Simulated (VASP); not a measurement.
# In3Pt2 in VASP: single point with PBE+U

Aim: the single point of In3Pt2 with PBE+U.

Program: VASP 6.6.1. These are calculated values, not measurements. Logs are shortened: lines on timing, memory, paths and dates and some standing lists are left out, and cuts for length are marked.

**1. The cell of the first run**

The cell holds a slab with vacuum, 10 atoms: a = 4.572 Å, b = 4.572 Å, c = 24.476 Å, α = 90.00°, β = 90.00°, γ = 120.00°.

**2. Single point, PBE+U**

The input, INCAR:

```
ALGO = Normal
DIPOL = 0.5 0.5 0.500
EDIFF = 1E-6
ENCUT = 400
GGA = PE
GGA_COMPAT = F
IDIPOL = 3
ISIF = 2
ISMEAR = 0
LASPH = T
LCHARG = F
LDAU = T
LDAUJ = 0 0
LDAUL = -1 2
LDAUPRINT = 1
LDAUTYPE = 2
LDAUU = 0 5
LDIPOL = T
LMAXMIX = 4
LREAL = F
LWAVE = F
NBANDS = 70
NELM = 200
NELMDL = -8
PREC = Accurate
SIGMA = 0.1
```

The input, KPOINTS:

```
k-points
0
Gamma
  5 5 1
```

The input, POSCAR:

```
In3Pt2
1.0
    4.5722574068      0.0000000000      0.0000000000
   -2.2861287034      3.9596910669      0.0000000000
    0.0000000000      0.0000000000     24.4762056313
In Pt
6 4
Direct
    0.3333333300      0.6666666600      0.3064200437
    0.0000000000      0.0000000000      0.3860857722
    0.6666666700      0.3333333400      0.4657515006
    0.3333333300      0.6666666600      0.5342484994
    0.0000000000      0.0000000000      0.6139142278
    0.6666666700      0.3333333400      0.6935799563
    0.6666666700      0.3333333400      0.3489885467
    0.3333333300      0.6666666600      0.4231829976
    0.6666666700      0.3333333400      0.5768170024
    0.3333333300      0.6666666600      0.6510114533
```

Potentials or basis: VASP PAW PBE potentials, release 64 (In_d, Pt).

Launch:

```sh
> cat potpaw_PBE.64/In_d/POTCAR potpaw_PBE.64/Pt/POTCAR > POTCAR
> mpirun -np 1 vasp_std > vasp.out
```

OUTCAR:

```text
EDIFF = 1E-6
   ENCUT = 400
   GGA = PE
   ISIF = 2
   ISMEAR = 0
   LASPH = T
   LREAL = F
   NELM = 200
   NELMDL = -8
   PREC = Accurate

 ion  position               nearest neighbor table
   1  0.333  0.667  0.306-   7 2.84   7 2.84   7 2.84   8 2.86   2 3.28   2 3.28   2 3.28
   2  0.000  0.000  0.386-   8 2.79   7 2.79   8 2.79   8 2.79   7 2.79   7 2.79   3 3.28   1 3.28
                             3 3.28   3 3.28   1 3.28   1 3.28
   3  0.667  0.333  0.466-   9 2.72   8 2.84   8 2.84   8 2.84   7 2.86   4 3.13   4 3.13   4 3.13
                             2 3.28   2 3.28   2 3.28
   4  0.333  0.667  0.534-   8 2.72   9 2.84   9 2.84   9 2.84  10 2.86   3 3.13   3 3.13   3 3.13
                             5 3.28   5 3.28   5 3.28
   5  0.000  0.000  0.614-   9 2.79  10 2.79   9 2.79   9 2.79  10 2.79  10 2.79   4 3.28   6 3.28
                             4 3.28   4 3.28   6 3.28   6 3.28
   6  0.667  0.333  0.694-  10 2.84  10 2.84  10 2.84   9 2.86   5 3.28   5 3.28   5 3.28
   7  0.667  0.333  0.349-   2 2.79   2 2.79   2 2.79   1 2.84   1 2.84   1 2.84   3 2.86   8 3.20
                             8 3.20   8 3.20
   8  0.333  0.667  0.423-   4 2.72   2 2.79   2 2.79   2 2.79   3 2.84   3 2.84   3 2.84   1 2.86
                             7 3.20   7 3.20   7 3.20
   9  0.667  0.333  0.577-   3 2.72   5 2.79   5 2.79   5 2.79   4 2.84   4 2.84   4 2.84   6 2.86
                            10 3.20  10 3.20  10 3.20
  10  0.333  0.667  0.651-   5 2.79   5 2.79   5 2.79   6 2.84   6 2.84   6 2.84   4 2.86   9 3.20
                             9 3.20   9 3.20

  LATTYP: Found a hexagonal cell.
 ALAT       =     4.5722574068
 C/A-ratio  =     5.3531994054

  Lattice vectors:

 A1 = (   4.5722574068,   0.0000000000,   0.0000000000)
 A2 = (  -2.2861287034,   3.9596910669,   0.0000000000)
 A3 = (   0.0000000000,   0.0000000000,  24.4762056313)

Analysis of symmetry for initial positions (statically):
=====================================================================
 Subroutine PRICEL returns:
 Original cell was already a primitive cell.

 Routine SETGRP: Setting up the symmetry group for a
 hexagonal supercell.

 Subroutine GETGRP returns: Found 12 space group operations
 (whereof 12 operations were pure point group operations)
 out of a pool of 24 trial point group operations.

The static configuration has the point symmetry D_3d.

Analysis of symmetry for dynamics (positions and initial velocities):
=====================================================================
 Subroutine PRICEL returns:
 Original cell was already a primitive cell.

 Routine SETGRP: Setting up the symmetry group for a
 hexagonal supercell.

 Subroutine GETGRP returns: Found 12 space group operations
 (whereof 12 operations were pure point group operations)
 out of a pool of 24 trial point group operations.

The dynamic configuration has the point symmetry D_3d.

 Subroutine INISYM returns: Found 12 space group operations
 (whereof 12 operations are pure point group operations),
 and found     1 'primitive' translations

----------------------------------------------------------------------------------------

                                     Primitive cell

  volume of cell :     443.1350

  direct lattice vectors                    reciprocal lattice vectors
     4.572257407  0.000000000  0.000000000     0.218710346  0.126272477  0.000000000
    -2.286128703  3.959691067  0.000000000     0.000000000  0.252544954  0.000000000
     0.000000000  0.000000000 24.476205631     0.000000000  0.000000000  0.040856006

  length of vectors
     4.572257407  4.572257407 24.476205631     0.252544954  0.252544954  0.040856006

  position of ions in fractional coordinates (direct lattice)
[... 72 lines left out ...]
   LASPH  =      T    aspherical Exc in radial PAW
   ENCUT  =  400.0 eV  29.40 Ry    5.42 a.u.   7.46  7.46 39.91*2*pi/ulx,y,z
   NELM   =    200;   NELMIN=  2; NELMDL= -8     # of ELM steps
   EDIFF  = 0.1E-05   stopping-criterion for ELM
   LREAL  =      F    real-space projection
   EDIFFG = 0.1E-04   stopping-criterion for IOM
   NSW    =      0    number of steps for IOM
   IBRION =     -1    ionic relax: 0-MD 1-quasi-New 2-CG
   NFREE  =      0    steps in history (QN), initial steepest desc. (CG)
   ISIF   =      2    stress and relaxation
   ISYM   =      2    0-nonsym 1-usesym 2-fastsym
   POTIM  = 0.5000    time-step for ionic-motion
   TEBEG  =    0.0;   TEEND  =   0.0 temperature during run
   PSTRESS=    0.0 pullay stress
   NELECT =     118.0000    total number of electrons
   NUPDOWN=      -1.0000    fix difference up-down
   EMIN   =  10.00;   EMAX   =-10.00  energy-range for DOS
   EFERMI =   0.00;   METHOD = LEGACY
   ISMEAR =     0;   SIGMA  =   0.10  broadening in eV -4-tet -1-fermi 0-gaus
   EFERMI_NEDOS =   21; number of points for ismear=-14 and -15
   IALGO  =     38    algorithm
   IMIX   =      4    mixing-type and parameters
     AMIX     =   0.40;   BMIX     =  1.00
     AMIX_MAG =   1.60;   BMIX_MAG =  1.00
  volume/ion in A,a.u.               =      44.31       299.04
  Fermi-wavevector in a.u.,A,eV,Ry     =   1.053231  1.990317 15.092871  1.109295
  Thomas-Fermi vector in A             =   2.188344
   LORBIT       =      0    0 simple, 1 ext, 2 COOP (PROOUT), +10 PAW based schemes
 LDA+U is selected, type is set to LDAUTYPE =  2
   angular momentum for each species LDAUL =    -1    2
   U (eV)           for each species LDAUU =   0.0  5.0
   J (eV)           for each species LDAUJ =   0.0  0.0
   GGA     = PE    functional components
   LHFCALC =     F    Hartree Fock is set to
   AEXX    =    0.0000 exact exchange contribution
   IVDW    =     0    specifies the selected vdW correction
   LEPSILON=     F    determine dielectric tensor
   LRPA    =     F    only Hartree local field effects (RPA)
 non-spin polarized calculation
 Gauss-broadening in eV      SIGMA  =   0.10
  energy-cutoff  :      400.00
  volume of cell :      443.14
 maximum number of plane-waves:      8113
 NGX is ok and might be reduce to    30
   NGX = 15   NGY = 15   NGZ = 79

 dipolmoment           0.000000      0.000000      0.000000 electrons x Angstroem

atom =   7  type =  2  l = 2

 onsite density matrix

spin component  1
[... 116 lines left out ...]
  o =  0.8623  v =  0.0000 -0.7346  0.0000  0.0000  0.6785  0.0000  0.0000  0.0000  0.0000  0.0000      0.0000  0.0000  0.0000  0.0000  0.0000  0.0000  0.0000  0.0000  0.0000  0.0000
  o =  0.8623  v =  0.0000  0.0000  0.0000  0.0000  0.0000  0.0000 -0.7346  0.0000  0.0000  0.6785      0.0000  0.0000  0.0000  0.0000  0.0000  0.0000  0.0000  0.0000  0.0000  0.0000
  o =  0.8623  v =  0.0000  0.0000  0.0000  0.0000  0.0000 -0.6785  0.0000  0.0000  0.7346 -0.0000      0.0000  0.0000  0.0000  0.0000  0.0000  0.0000  0.0000  0.0000  0.0000  0.0000
  o =  0.8623  v = -0.6785  0.0000  0.0000  0.7346 -0.0000  0.0000  0.0000  0.0000  0.0000  0.0000      0.0000  0.0000  0.0000  0.0000  0.0000  0.0000  0.0000  0.0000  0.0000  0.0000
  o =  0.8804  v =  0.0000  0.0000  0.0000  0.0000  0.0000  0.0000 -0.0000 -1.0000  0.0000 -0.0000      0.0000  0.0000  0.0000  0.0000  0.0000  0.0000  0.0000  0.0000  0.0000  0.0000
  o =  0.8804  v =  0.0000 -0.0000 -1.0000  0.0000 -0.0000  0.0000  0.0000  0.0000  0.0000  0.0000      0.0000  0.0000  0.0000  0.0000  0.0000  0.0000  0.0000  0.0000  0.0000  0.0000
  o =  0.8848  v =  0.0000 -0.6785  0.0000 -0.0000 -0.7346  0.0000  0.0000  0.0000  0.0000  0.0000      0.0000  0.0000  0.0000  0.0000  0.0000  0.0000  0.0000  0.0000  0.0000  0.0000
  o =  0.8848  v =  0.0000  0.0000  0.0000  0.0000  0.0000  0.0000 -0.6785  0.0000 -0.0000 -0.7346      0.0000  0.0000  0.0000  0.0000  0.0000  0.0000  0.0000  0.0000  0.0000  0.0000
  o =  0.8848  v = -0.7346 -0.0000 -0.0000 -0.6785  0.0000  0.0000  0.0000  0.0000  0.0000  0.0000      0.0000  0.0000  0.0000  0.0000  0.0000  0.0000  0.0000  0.0000  0.0000  0.0000
  o =  0.8848  v =  0.0000  0.0000  0.0000  0.0000  0.0000 -0.7346 -0.0000 -0.0000 -0.6785  0.0000      0.0000  0.0000  0.0000  0.0000  0.0000  0.0000  0.0000  0.0000  0.0000  0.0000

 number of electron     118.0000104 magnetization

 dipolmoment           0.000000      0.000000     -0.000000 electrons x Angstroem

 Free energy of the ion-electron system (eV)
  ---------------------------------------------------
  ext. energy  EPLUGINS =         0.00000000
  ---------------------------------------------------
  free energy    TOTEN  =       -29.62515005 eV

  energy without entropy =      -29.58439052  energy(sigma->0) =      -29.60477028

 E-fermi :   1.8887     XC(G=0):  -5.9160

 val. band max:        1.8747186186   @ k =   0.2000  -0.0000   0.0000
 cond. band min:       1.9218979279   @ k =   0.4000   0.0000   0.0000
 fundamental gap:      0.0471793093
 Fermi energy:         1.8887477947

 k-point     1 :       0.0000    0.0000    0.0000
  band No.  band energies     occupation
      1     -13.0422      2.00000
      2     -13.0422      2.00000
      3     -12.9052      2.00000
      4     -12.8932      2.00000
      5     -12.8932      2.00000
      6     -12.8675      2.00000
[... 354 lines left out ...]
     69       6.6028      0.00000
     70       7.0543      0.00000

------------------------ aborting loop because EDIFF is reached ----------------------------------------

 vacuum level on the upper side and lower side of the slab       (xc-potential included)        -0.191        -0.191

  FORCE on cell =-STRESS in cart. coord.  units (eV):
  Direction    XX          YY          ZZ          XY          YZ          ZX
  --------------------------------------------------------------------------------------
  -------------------------------------------------------------------------------------
  Total       -3.1992427     -3.1992427      1.0295053      0.0000000     -0.0000000      0.0000000
  in kB      -11.5670256    -11.5670256      3.7222290      0.0000000     -0.0000000      0.0000000
  external PRESSURE =      -6.4706074 kB  Pullay stress =       0.0000000 kB

 VOLUME and BASIS-vectors are now :
 -----------------------------------------------------------------------------
  energy-cutoff  :      400.00
  volume of cell :      443.14
      direct lattice vectors                 reciprocal lattice vectors
     4.572257407  0.000000000  0.000000000     0.218710346  0.126272477  0.000000000
    -2.286128703  3.959691067  0.000000000     0.000000000  0.252544954  0.000000000
     0.000000000  0.000000000 24.476205631     0.000000000  0.000000000  0.040856006

 POSITION                                       TOTAL-FORCE (eV/Angst)
 -----------------------------------------------------------------------------------
      0.00000      2.63979      7.50000         0.000000     -0.000000     -0.021089
      0.00000      0.00000      9.44991         0.000000     -0.000000     -0.219605
      2.28613      1.31990     11.39983        -0.000000      0.000000     -0.381068
      0.00000      2.63979     13.07638         0.000000     -0.000000      0.381068
      0.00000      0.00000     15.02629         0.000000     -0.000000      0.219605
      2.28613      1.31990     16.97621         0.000000      0.000000      0.021089
      2.28613      1.31990      8.54192         0.000000     -0.000000     -0.143764
      0.00000      2.63979     10.35791         0.000000     -0.000000      0.528465
      2.28613      1.31990     14.11829        -0.000000      0.000000     -0.528465
      0.00000      2.63979     15.93429        -0.000000      0.000000      0.143764
 -----------------------------------------------------------------------------------
    total drift:                               -0.000000      0.000000     -0.000000

  FREE ENERGIE OF THE ION-ELECTRON SYSTEM (eV)
  ---------------------------------------------------
  free  energy   TOTEN  =       -29.6251500460 eV

  energy  without entropy=      -29.5843905210  energy(sigma->0) =      -29.60477028

 vacuum level on the upper side and lower side of the slab         5.813         5.813
```

It took 4.4 min on 1 thread of Oxide Virtual Turin-like, shared host; peak memory 0.35 GiB.

Results:

```
Free energy            : -29.6252 eV
Largest force          : 0.528 eV/Å
Band gap on the k mesh : zero (bands 59 and 60 overlap by 2.57 eV)
```

Forces on the atoms (eV/Å):
```
In   0.000  0.000 -0.021
In   0.000  0.000 -0.220
In   0.000  0.000 -0.381
In   0.000  0.000  0.381
In   0.000  0.000  0.220
In   0.000  0.000  0.021
Pt   0.000  0.000 -0.144
Pt   0.000  0.000  0.528
Pt   0.000  0.000 -0.528
Pt   0.000  0.000  0.144
```

Eigenvalues of the final occupation matrices:
```tsv
site	spin	trace	eigenvalues
site 7 d	1	4.37	0.86 0.86 0.88 0.88 0.88
site 7 d	2	4.37	0.86 0.86 0.88 0.88 0.88
site 8 d	1	4.39	0.87 0.87 0.88 0.89 0.89
site 8 d	2	4.39	0.87 0.87 0.88 0.89 0.89
site 9 d	1	4.39	0.87 0.87 0.88 0.89 0.89
site 9 d	2	4.39	0.87 0.87 0.88 0.89 0.89
site 10 d	1	4.37	0.86 0.86 0.88 0.88 0.88
site 10 d	2	4.37	0.86 0.86 0.88 0.88 0.88
```

Caveat: spin-orbit coupling is left out, which moves the levels of the heavy elements; U without spin polarisation on a metal has little footing; the U is typed as a test and isn't derived for this compound.

The gap in the log of VASP goes by the Fermi energy; the results here count the filled bands.